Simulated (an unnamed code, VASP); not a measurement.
# One calculation of TiS2, two programs

```xyz
3
Lattice="3.4106 0.0000 0.0000 -1.7053 2.9537 0.0000 0.0000 0.0000 6.0744" Properties=species:S:1:pos:R:3 pbc="T T T"
Ti    0.0000    0.0000    0.0000
S     0.0000    1.9691    1.4113
S     1.7053    0.9846    4.6631
```

Change from the starting cell: uniaxial_z strain +5.8%.

Alike in both runs: task single point; functional r2SCAN; k mesh 12 × 12 × 4; occupations fermi-dirac, width 0.02 eV; no spin polarisation.

```csv
,VASP,unnamed code
version,VASP 6.6.1,unnamed code
potentials or method,"VASP PAW PBE potentials, release 64 (Ti_sv, S)","plane waves, PAW"
plane-wave cutoff (eV),550,500
valence electrons in the cell,24,24
```

```csv
,VASP,unnamed code,unnamed code less VASP
pressure (GPa),0.3,0.2,-0.12
"traceless stress, the component that is largest in VASP (GPa)",-0.78,-0.75,+0.031
rms of the force components (eV/Å),0.013,0.019,+0.0063
```

VASP's potentials were made for PBE, not for r2SCAN. Atom by atom the forces differ by 0.006 eV/Å (rms over components). With one functional, cell and mesh, what is left measures potentials, basis and numerics.

Time and hardware:

|  | VASP | unnamed code |
| --- | --- | --- |
| wall time | not given | 2.5 s |
| run on | 1 core | 4 threads |
| processor | Intel Xeon 8259CL | Intel Xeon Platinum 8559C (Emerald Rapids) |
| launch command | `mpirun -np 1 vasp_std > vasp.out` | `dft run input.yaml --threads 4 --pin off --max-ram 3686MiB --backend cpu --events-out ev --progress --plain --runs-dir out` |

Each run was timed once on a host shared with other jobs, which can slow it. A time includes anything else that the run computed. The unnamed code was a development build. These times show the scale of the cost.
